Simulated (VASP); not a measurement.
A run of VASP 6.6.1:

Contents of INCAR:

```
SYSTEM = Au
PREC     = Accurate       ! precision mode
ENCUT    = 500            ! plane-wave cutoff, eV
EDIFF    = 1E-6           ! SCF threshold, eV
ISMEAR   = 0              ! smearing method
SIGMA    = 0.05           ! smearing width, eV
LREAL    = .FALSE.        ! projectors in reciprocal space
LASPH    = .TRUE.         ! aspherical terms in the spheres
NELM     = 120            ! most SCF steps
ALGO     = Normal         ! electronic algorithm
ISIF     = 2              ! what is computed and relaxed
LWAVE    = .FALSE.        ! write WAVECAR
LCHARG   = .FALSE.        ! write CHGCAR
GGA      = PE             ! functional
NBANDS   = 12             ! bands
GGA_COMPAT= .FALSE.
```

The input KPOINTS:

```
Automatic mesh
0
G
  22 22 22
  0 0 0
```

File POSCAR:

```
Au
1.0
    0.0000000000      2.0591894318      2.0591894318
    2.0591894318      0.0000000000      2.0591894318
    2.0591894318      2.0591894318      0.0000000000
Au
1
Direct
    0.0000000000      0.0000000000      0.0000000000
```

Potentials or basis: VASP PAW PBE potentials, release 64 (Au).

Command:

```console
$ cat potpaw_PBE.64/Au/POTCAR > POTCAR
$ mpirun -np 1 vasp_std > vasp.out
```

Hardware: 1 thread of Intel Xeon 8481C, with other jobs on the host.

**Question.** How long does it take, and how much memory?

**Answer.** It took 72 s on 1 thread of Intel Xeon 8481C (shared host), peak memory 0.19 GiB. Counts: scf iterations 11, k points 328.
